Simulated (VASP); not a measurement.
Here is a VASP 6.6.1 calculation.

File INCAR:

```
PREC = Accurate ; ENCUT = 520
EDIFF = 1E-6 ; ISMEAR = 0
SIGMA = 0.1 ; LREAL = F
LASPH = T ; NELM = 100
ALGO = Fast ; ISIF = 2
LWAVE = F ; LCHARG = F
LDIPOL = T ; IDIPOL = 3
DIPOL = 0.5 0.5 0.357 ; GGA = PE
IBRION = 2 ; NSW = 36
EDIFFG = -0.025 ; KPAR = 4
```

File KPOINTS:

```
regular mesh
0
Gamma
  8 8 1
```

POSCAR

```
Ti4S
1.0
    3.2553359259      0.0000000000      0.0000000000
    0.0000000000      3.2553359259      0.0000000000
    0.0000000000      0.0000000000     20.1793674375
Ti S
4 1
Selective dynamics
Direct
    0.5000000000      0.5000000000      0.1982222690  F F F
    0.0000000000      0.0000000000      0.2788822782  F F F
    0.5000000000      0.5000000000      0.3551865247  F F F
    0.0000000000      0.0000000000      0.4301109767  F F F
    0.1250000000      0.3750000000      0.5203021091  F F T
```

Potentials or basis: VASP PAW PBE potentials, release 64 (Ti_sv, S).

Command:

```sh
$ cat potpaw_PBE.64/Ti_sv/POTCAR potpaw_PBE.64/S/POTCAR > POTCAR
$ mpirun -np 4 vasp_std > vasp.out
```

Problem. Predict the band gap on the k mesh.

Solution. Zero (bands 27 and 28 overlap by 0.59 eV).

Problem. What does it give for the energy gained by relaxing?

Solution. 13.6 meV/atom.

The path:
| step | energy change (eV) | largest force on free atoms (eV/Å) | pressure (GPa) |
| --- | --- | --- | --- |
| 1 | 0.0000 | 1.0617 | -0.88 |
| 2 | -0.0450 | 0.6671 | -0.42 |
| 3 | -0.0677 | 0.0709 | 0.13 |
| 4 | -0.0679 | 0.0089 | 0.19 |

Time and hardware: the PBE relaxation behind this (5 atoms in its input) took 17 min on 4 MPI ranks of virtual AMD Turin. The host was shared with other jobs.
